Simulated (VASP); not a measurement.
# IrO2 (P4_2/mnm) in VASP: single point with PBE

Aim: the single point of IrO2 with PBE.

Program: VASP 6.6.1. These are calculated values, not measurements. Logs are shortened: lines on timing, memory, paths and dates and some standing lists are left out, and cuts for length are marked.

**1. The cell of the first run**

It takes space group P4_2/mnm (No. 136, tetragonal). Conventional cell: a = 4.529 Å, b = 4.529 Å, c = 3.180 Å, α = 90.00°, β = 90.00°, γ = 90.00°. Within 2.6 Å of Ir (site symmetry mmm) lie 6 O at 1.98 to 2.01 Å. O (site symmetry m2m) has 3 Ir at 1.98 to 2.01 Å and 1 O at 2.45 Å within 2.6 Å.

**2. Single point, PBE**

INCAR

```
SYSTEM = IrO2
  ALGO = Normal
  EDIFF = 1E-6
  ENCUT = 700
  GGA = PE
  GGA_COMPAT = .FALSE.
  ISIF = 2
  ISMEAR = 0
  LASPH = .TRUE.
  LCHARG = .FALSE.
  LREAL = .FALSE.
  LWAVE = .FALSE.
  NBANDS = 38
  NELM = 120
  PREC = Accurate
  SIGMA = 0.1
```

KPOINTS

```
k-points
0
G
  8 8 12
  0 0 0
```

POSCAR

```
IrO2
1.0
    4.5288310557      0.0000000000      0.0000000000
    0.0000000000      4.5288310557      0.0000000000
    0.0000000000      0.0000000000      3.1798576752
Ir O
2 4
Direct
    0.5000000000      0.5000000000      0.5000000000
    0.0000000000      0.0000000000      0.0000000000
    0.6915840354      0.6915840354      0.0000000000
    0.8084159646      0.1915840354      0.5000000000
    0.3084159646      0.3084159646      0.0000000000
    0.1915840354      0.8084159646      0.5000000000
```

Potentials or basis: VASP PAW PBE potentials, release 64 (Ir_sv_GW, O).

Started as:

```
> cat potpaw_PBE.64/Ir_sv_GW/POTCAR potpaw_PBE.64/O/POTCAR > POTCAR
> mpirun -np 1 vasp_std > vasp.out
```

OUTCAR:

```text
SYSTEM = IrO2
   EDIFF = 1E-6
   ENCUT = 700
   GGA = PE
   ISIF = 2
   ISMEAR = 0
   LASPH = .TRUE.
   LREAL = .FALSE.
   NELM = 120
   PREC = Accurate

 ion  position               nearest neighbor table
   1  0.500  0.500  0.500-   4 1.98   6 1.98   5 2.01   3 2.01   3 2.01   5 2.01
   2  0.000  0.000  0.000-   3 1.98   5 1.98   4 2.01   6 2.01   4 2.01   6 2.01
   3  0.692  0.692  0.000-   2 1.98   1 2.01   1 2.01
   4  0.808  0.192  0.500-   1 1.98   2 2.01   2 2.01
   5  0.308  0.308  0.000-   2 1.98   1 2.01   1 2.01
   6  0.192  0.808  0.500-   1 1.98   2 2.01   2 2.01

  LATTYP: Found a simple tetragonal cell.
 ALAT       =     4.5288310557
 C/A-ratio  =     0.7021365196

  Lattice vectors:

 A1 = (   4.5288310557,   0.0000000000,   0.0000000000)
 A2 = (   0.0000000000,   4.5288310557,   0.0000000000)
 A3 = (   0.0000000000,   0.0000000000,   3.1798576752)

Analysis of symmetry for initial positions (statically):
=====================================================================
 Subroutine PRICEL returns:
 Original cell was already a primitive cell.

 Routine SETGRP: Setting up the symmetry group for a
 simple tetragonal supercell.

 Subroutine GETGRP returns: Found 16 space group operations
 (whereof  8 operations were pure point group operations)
 out of a pool of 16 trial point group operations.

The static configuration has the point symmetry D_2h.
 The point group associated with its full space group is D_4h.

Analysis of symmetry for dynamics (positions and initial velocities):
=====================================================================
 Subroutine PRICEL returns:
 Original cell was already a primitive cell.

 Routine SETGRP: Setting up the symmetry group for a
 simple tetragonal supercell.

 Subroutine GETGRP returns: Found 16 space group operations
 (whereof  8 operations were pure point group operations)
 out of a pool of 16 trial point group operations.

The dynamic configuration has the point symmetry D_2h.
 The point group associated with its full space group is D_4h.

 Subroutine INISYM returns: Found 16 space group operations
 (whereof  8 operations are pure point group operations),
 and found     1 'primitive' translations

----------------------------------------------------------------------------------------

                                     Primitive cell

  volume of cell :      65.2199

  direct lattice vectors                    reciprocal lattice vectors
     4.528831056  0.000000000  0.000000000     0.220807530  0.000000000  0.000000000
     0.000000000  4.528831056  0.000000000     0.000000000  0.220807530  0.000000000
     0.000000000  0.000000000  3.179857675     0.000000000  0.000000000  0.314479484

  length of vectors
     4.528831056  4.528831056  3.179857675     0.220807530  0.220807530  0.314479484

  position of ions in fractional coordinates (direct lattice)
     0.500000000  0.500000000  0.500000000
     0.000000000  0.000000000  0.000000000
     0.691584035  0.691584035  0.000000000
     0.808415965  0.191584035  0.500000000
     0.308415965  0.308415965  0.000000000
     0.191584035  0.808415965  0.500000000

  ion indices of the primitive-cell ions
   primitive index   ion index
                 1           1
                 2           2
                 3           3
                 4           4
                 5           5
                 6           6

----------------------------------------------------------------------------------------

 KPOINTS: k-points

Automatic generation of k-mesh.
 Grid dimensions read from file:
 generate k-points for:    8    8   12

 Generating k-lattice:

  Cartesian coordinates                     Fractional coordinates (reciprocal lattice)
     0.027600941  0.000000000  0.000000000     0.125000000  0.000000000  0.000000000
     0.000000000  0.027600941  0.000000000     0.000000000  0.125000000  0.000000000
     0.000000000  0.000000000  0.026206624     0.000000000  0.000000000  0.083333333

  Length of vectors
     0.027600941  0.027600941  0.026206624

  Shift w.r.t. Gamma in fractional coordinates (k-lattice)
     0.000000000  0.000000000  0.000000000

 Subroutine IBZKPT returns following result:
 ===========================================

 Found    105 irreducible k-points:

 Following reciprocal coordinates:
            Coordinates               Weight
  0.000000  0.000000  0.000000      1.000000
  0.125000  0.000000  0.000000      4.000000
  0.250000  0.000000  0.000000      4.000000
  0.375000  0.000000  0.000000      4.000000
  0.500000  0.000000  0.000000      2.000000
  0.125000  0.125000  0.000000      4.000000
[... 16 lines left out ...]
  0.375000  0.125000  0.083333     16.000000
  0.500000  0.125000  0.083333      8.000000
 [... further k-points ...]
   k-points           NKPTS =    105   k-points in BZ     NKDIM =    105   number of bands    NBANDS=     38
   number of dos      NEDOS =    301   number of ions     NIONS =      6
   total plane-waves  NPLWV =  44800
   dimension x,y,z NGX =    40 NGY =   40 NGZ =   28
   dimension x,y,z NGXF=    80 NGYF=   80 NGZF=   56
   ions per type =               2   4
   NGX,Y,Z   is equivalent  to a cutoff of  14.68, 14.68, 14.64 a.u.
   NGXF,Y,Z  is equivalent  to a cutoff of  29.37, 29.37, 29.28 a.u.
 SYSTEM =  IrO2
   PREC   = accura    normal or accurate (medium, high low for compatibility)
   ISTART =      0    job   : 0-new  1-cont  2-samecut
   ICHARG =      2    charge: 1-file 2-atom 10-const
   ISPIN  =      1    spin polarized calculation?
   LNONCOLLINEAR =      F non collinear calculations
   LSORBIT =      F    spin-orbit coupling
   LASPH  =      T    aspherical Exc in radial PAW
   ENCUT  =  700.0 eV  51.45 Ry    7.17 a.u.   9.77  9.77  6.86*2*pi/ulx,y,z
   NELM   =    120;   NELMIN=  2; NELMDL= -5     # of ELM steps
   EDIFF  = 0.1E-05   stopping-criterion for ELM
   LREAL  =      F    real-space projection
   EDIFFG = 0.1E-04   stopping-criterion for IOM
   NSW    =      0    number of steps for IOM
   IBRION =     -1    ionic relax: 0-MD 1-quasi-New 2-CG
   NFREE  =      0    steps in history (QN), initial steepest desc. (CG)
   ISIF   =      2    stress and relaxation
   ISYM   =      2    0-nonsym 1-usesym 2-fastsym
   POTIM  = 0.5000    time-step for ionic-motion
   TEBEG  =    0.0;   TEEND  =   0.0 temperature during run
   PSTRESS=    0.0 pullay stress
   NELECT =      58.0000    total number of electrons
   NUPDOWN=      -1.0000    fix difference up-down
   EMIN   =  10.00;   EMAX   =-10.00  energy-range for DOS
   EFERMI =   0.00;   METHOD = LEGACY
   ISMEAR =     0;   SIGMA  =   0.10  broadening in eV -4-tet -1-fermi 0-gaus
   EFERMI_NEDOS =   21; number of points for ismear=-14 and -15
   IALGO  =     38    algorithm
   IMIX   =      4    mixing-type and parameters
     AMIX     =   0.40;   BMIX     =  1.00
     AMIX_MAG =   1.60;   BMIX_MAG =  1.00
  volume/ion in A,a.u.               =      10.87        73.35
  Fermi-wavevector in a.u.,A,eV,Ry     =   1.574312  2.975019 33.721480  2.478459
  Thomas-Fermi vector in A             =   2.675465
   LORBIT       =      0    0 simple, 1 ext, 2 COOP (PROOUT), +10 PAW based schemes
   GGA     = PE    functional components
   LHFCALC =     F    Hartree Fock is set to
   AEXX    =    0.0000 exact exchange contribution
   IVDW    =     0    specifies the selected vdW correction
   LEPSILON=     F    determine dielectric tensor
   LRPA    =     F    only Hartree local field effects (RPA)
 non-spin polarized calculation
 Gauss-broadening in eV      SIGMA  =   0.10
  energy-cutoff  :      700.00
  volume of cell :       65.22
 maximum number of plane-waves:      2796
 NGX is ok and might be reduce to    40

 number of electron      58.0000001 magnetization

 Free energy of the ion-electron system (eV)
  ---------------------------------------------------
  ext. energy  EPLUGINS =         0.00000000
  ---------------------------------------------------
  free energy    TOTEN  =       -43.66334037 eV

  energy without entropy =      -43.65038779  energy(sigma->0) =      -43.65686408

 E-fermi :   7.0222     XC(G=0): -12.1427

 val. band max:        7.0194293134   @ k =   0.3750   0.3750   0.1667
 cond. band min:       7.0238464555   @ k =   0.2500   0.0000   0.3333
 fundamental gap:      0.0044171422
 Fermi energy:         7.0221663642

 k-point     1 :       0.0000    0.0000    0.0000
  band No.  band energies     occupation
      1     -86.4744      2.00000
      2     -86.4729      2.00000
      3     -43.3696      2.00000
      4     -43.3696      2.00000
      5     -43.2637      2.00000
      6     -43.2497      2.00000
[... 30 lines left out ...]
     37      15.4860      0.00000
     38      18.6879      0.00000

 k-point     2 :       0.1250    0.0000    0.0000
  band No.  band energies     occupation
      1     -86.4744      2.00000
      2     -86.4730      2.00000
      3     -43.3694      2.00000
      4     -43.3694      2.00000
      5     -43.2632      2.00000
      6     -43.2503      2.00000
[... 30 lines left out ...]
     37      15.5569      0.00000
     38      18.5713      0.00000

 k-point     3 :       0.2500    0.0000    0.0000
  band No.  band energies     occupation
      1     -86.4743      2.00000
      2     -86.4731      2.00000
      3     -43.3690      2.00000
      4     -43.3690      2.00000
      5     -43.2617      2.00000
      6     -43.2518      2.00000
[... 30 lines left out ...]
     37      15.8022      0.00000
[... 781 lines left out ...]
 k-point    23 :       0.3750    0.1250    0.0833
  band No.  band energies     occupation
      1     -86.4738      2.00000
      2     -86.4733      2.00000
      3     -43.3688      2.00000
      4     -43.3681      2.00000
      5     -43.2658      2.00000
      6     -43.2610      2.00000
[... 30 lines left out ...]
     37      16.4551      0.00000
     38      17.6312      0.00000

 k-point    24 :       0.5000    0.1250    0.0833
  band No.  band energies     occupation
      1     -86.4735      2.00000
      2     -86.4735      2.00000
      3     -43.3684      2.00000
      4     -43.3684      2.00000
      5     -43.2634      2.00000
      6     -43.2634      2.00000
[... 30 lines left out ...]
     37      17.0293      0.00000
     38      17.0293      0.00000

 [... further k-points ...]

------------------------ aborting loop because EDIFF is reached ----------------------------------------

  FORCE on cell =-STRESS in cart. coord.  units (eV):
  Direction    XX          YY          ZZ          XY          YZ          ZX
  --------------------------------------------------------------------------------------
  -------------------------------------------------------------------------------------
  Total       -0.1445308     -0.1445308     -0.1308578      0.0000000      0.0000000      0.0000000
  in kB       -3.5505123     -3.5505123     -3.2146251      0.0000000      0.0000000      0.0000000
  external PRESSURE =      -3.4385499 kB  Pullay stress =       0.0000000 kB

 VOLUME and BASIS-vectors are now :
 -----------------------------------------------------------------------------
  energy-cutoff  :      700.00
  volume of cell :       65.22
      direct lattice vectors                 reciprocal lattice vectors
     4.528831056  0.000000000  0.000000000     0.220807530  0.000000000  0.000000000
     0.000000000  4.528831056  0.000000000     0.000000000  0.220807530  0.000000000
     0.000000000  0.000000000  3.179857675     0.000000000  0.000000000  0.314479484

 POSITION                                       TOTAL-FORCE (eV/Angst)
 -----------------------------------------------------------------------------------
      2.26442      2.26442      1.58993         0.000000      0.000000      0.000000
      0.00000      0.00000      0.00000         0.000000      0.000000      0.000000
      3.13207      3.13207      0.00000         0.005282      0.005282      0.000000
      3.66118      0.86765      1.58993        -0.005282      0.005282      0.000000
      1.39676      1.39676      0.00000        -0.005282     -0.005282     -0.000000
      0.86765      3.66118      1.58993         0.005282     -0.005282     -0.000000
 -----------------------------------------------------------------------------------
    total drift:                                0.000000     -0.000000     -0.000000

  FREE ENERGIE OF THE ION-ELECTRON SYSTEM (eV)
  ---------------------------------------------------
  free  energy   TOTEN  =       -43.6633403691 eV

  energy  without entropy=      -43.6503877895  energy(sigma->0) =      -43.65686408
```

Run time: 4.7 min. Hardware: 1 thread of Intel Xeon Platinum 8559C (Emerald Rapids), shared host; peak memory 0.43 GiB.

Results:

```yaml
Free_energy: -43.6633 eV
Pressure: -0.3 GPa
Largest_force: 0.007 eV/Å
Band_gap_on_the_k_mesh: zero (bands 29 and 30 overlap by 1.31 eV)
```

Forces in eV/Å, atoms in the order of the input:
```
Ir   0.000  0.000  0.000
Ir   0.000  0.000  0.000
O    0.005  0.005  0.000
O   -0.005  0.005  0.000
O   -0.005 -0.005  0.000
O    0.005 -0.005  0.000
```

Caveat: spin-orbit coupling is left out, which moves the levels of the heavy elements.
